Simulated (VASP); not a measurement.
A run of VASP 6.6.1 is set up as follows.

File INCAR:

```
SYSTEM = Pt
PREC     = Accurate       ! precision mode
ENCUT    = 500            ! plane-wave cutoff, eV
EDIFF    = 1E-6           ! SCF threshold, eV
ISMEAR   = -1             ! smearing method
SIGMA    = 0.1            ! smearing width, eV
LREAL    = .FALSE.        ! projectors in reciprocal space
LASPH    = .TRUE.         ! aspherical terms in the spheres
NELM     = 120            ! most SCF steps
ALGO     = Normal         ! electronic algorithm
ISIF     = 2              ! what is computed and relaxed
LWAVE    = .FALSE.        ! write WAVECAR
LCHARG   = .TRUE.         ! write CHGCAR
GGA      = PS             ! functional
IVDW     = 12             ! dispersion correction
LELF     = .TRUE.         ! ELF
LVHAR    = .TRUE.       
NBANDS   = 11             ! bands
GGA_COMPAT= .FALSE.
```

The input KPOINTS:

```
Automatic mesh
0
G
  13 13 13
  0 0 0
```

The input POSCAR:

```
Pt
1.0
   -1.5466218396      1.5466218396      1.5466218396
    1.5466218396     -1.5466218396      1.5466218396
    1.5466218396      1.5466218396     -1.5466218396
Pt
1
Direct
    0.0000000000      0.0000000000      0.0000000000
```

Potentials or basis: VASP PAW PBE potentials, release 64 (Pt).

Command:

```sh
$ cat potpaw_PBE.64/Pt/POTCAR > POTCAR
$ mpirun -np 1 vasp_std > vasp.out
```

(1) Predict the dispersion energy per atom.

(2) Estimate the band gap on the k mesh.

(3) What does it give for the pressure?

Answers

(1) -0.764 eV.

(2) zero (bands 5 and 6 overlap by 2.32 eV).

(3) -0.3 GPa.

Caveat: the PAW data sets were made with another functional, which shifts forces and pressure a little; spin-orbit coupling is left out, which moves the levels of the heavy elements.

Time and hardware: the PBEsol+D3(BJ) single point behind this needed 14 s of wall time on one MPI rank of AMD EPYC 7R13. The host was shared with other jobs.
